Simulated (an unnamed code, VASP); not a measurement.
## Two plane-wave programs on Cu6H

```
Cu H
1.0
     5.13324    0.00000    0.00000
     0.00000    5.13324    0.00000
     0.00000    0.00000   21.52891
Cu H
12 2
Cartesian
  1.2833 1.2833 4.0000
  1.2833 3.8499 4.0000
  3.8499 1.2833 4.0000
  3.8499 3.8499 4.0000
  0.0000 0.0000 5.7645
  0.0000 2.5666 5.7645
  2.5666 0.0000 5.7645
  2.5666 2.5666 5.7645
  1.2833 1.2833 7.5289
  1.2833 3.8499 7.5289
  3.8499 1.2833 7.5289
  3.8499 3.8499 7.5289
  0.9583 5.1332 7.9789
  1.6083 5.1332 7.9789
```

Alike in both runs: task single point; functional PBE; k mesh 5 × 5 × 1; occupations gaussian, width 0.1 eV; no spin polarisation.

|  | VASP | unnamed code |
| --- | --- | --- |
| version | VASP 6.6.1 | unnamed code |
| potentials or method | VASP PAW PBE potentials, release 64 (Cu, H) | scalar-relativistic, plane waves, PAW |
| plane-wave cutoff (eV) | 520 | 420 |
| valence electrons in the cell | 134 | 230 |

```tsv
	VASP	unnamed code	unnamed code less VASP
gap on the k mesh at the Fermi level (eV)	none	none	-
rms of the force components (eV/Å)	2.725	2.685	-0.0401
work function, face that differs most (eV)	4.44	4.46	+0.026
```

Atom by atom the forces differ by 0.043 eV/Å (rms over components). A gap of «none» marks a metal or a gap that the smearing closes. VASP's potentials hold 134 valence electrons a cell and the unnamed code's 230, so a difference there can come from the potentials and not from the codes.

Time and hardware:

|  | VASP | unnamed code |
| --- | --- | --- |
| wall time | not given | 17 s |
| run on | 1 core | 4 threads |
| processor | virtual AMD Turin | Arm Neoverse V2 |
| launch command | `mpirun -np 1 vasp_std > vasp.out` | `dft run input.yaml --threads 4 --pin off --max-ram 12288MiB --backend cpu --events-out ev --progress --plain --runs-dir out` |

Each run was timed once on a shared host, so it is rough. A run may also have computed things that aren't shown. The unnamed code was a development build.
